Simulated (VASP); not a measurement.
Here is a VASP 6.6.1 calculation.

The input INCAR:

```
SYSTEM = AlAs
PREC = Accurate ; ENCUT = 400
EDIFF = 1E-6 ; ISMEAR = 0
SIGMA = 0.05 ; LREAL = .FALSE.
LASPH = .TRUE. ; NELM = 120
ALGO = Normal ; ISIF = 2
LWAVE = .FALSE. ; LCHARG = .FALSE.
LDIPOL = .TRUE. ; IDIPOL = 3
DIPOL = 0.5 0.5 0.366 ; GGA = PE
IVDW = 12 ; NBANDS = 16
GGA_COMPAT = .FALSE. ; NELMDL = -8
```

File KPOINTS:

```
Automatic mesh
0
G
  9 9 1
  0 0 0
```

POSCAR

```
AlAs
1.0
    4.0381638403      0.0000000000      0.0000000000
   -2.0190819202      3.4971524703      0.0000000000
    0.0000000000      0.0000000000     18.4172772682
Al As
2 2
Direct
    0.3333333333      0.6666666667      0.2692384201
    0.6666666667      0.3333333333      0.4879807768
    0.6666666667      0.3333333333      0.2443357905
    0.3333333333      0.6666666667      0.4630781472
```

Potentials or basis: VASP PAW PBE potentials, release 64 (Al, As).

The run is started by

```sh
$ cat potpaw_PBE.64/Al/POTCAR potpaw_PBE.64/As/POTCAR > POTCAR
$ mpirun -np 1 vasp_std > vasp.out
```

(1) Estimate the dispersion energy per atom.

(2) Estimate the band gap on the k mesh.

(3) Predict the largest force.

## Answers

(1) -0.184 eV.

(2) 0.95 eV (least direct gap 1.22 eV).

(3) 0.291 eV/Å.

Timing: the PBE+D3(BJ) single point behind this (4 atoms in its input) took 66 s of wall time on one MPI rank of Intel Xeon (Emerald Rapids). The host was shared with other jobs.
